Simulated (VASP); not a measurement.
Ni3Ge, 4 atoms in the cell. The typed cell holds 4 atoms: a = 3.492 Å, b = 3.519 Å, c = 3.520 Å, α = 91.12°, β = 89.57°, γ = 88.92°. 

- Program: VASP 6.6.1
- Task: single point
- Functional: PBEsol
- Potentials or basis: VASP PAW PBE potentials, release 64 (Ni, Ge_d)
- Cutoff: 620 eV
- k mesh: 1 × 1 × 1
- Occupations: gaussian, width 0.1 eV
- Spin: no spin polarisation
- Dipole correction: no
- Second try: not_converged
- Further INCAR settings: ALGO = All; EDIFF = 1e-06; NBANDS = 30

Potentials or basis: VASP PAW PBE potentials, release 64 (Ni, Ge_d).

Run with:

```sh
$ cat potpaw_PBE.64/Ni/POTCAR potpaw_PBE.64/Ge_d/POTCAR > POTCAR
$ mpirun -np 4 vasp_gam > vasp.out
```

Hardware: 4 MPI ranks on AMD EPYC 7R43 64-Core Processor (Zen 3), on a shared host.

Estimate the wall time of this run.

It took 68 s on 4 MPI ranks on AMD EPYC 7R43 64-Core Processor (Zen 3), with other jobs on the host, peak memory 0.08 GiB a rank. Counts: scf iterations 62, k points 1.
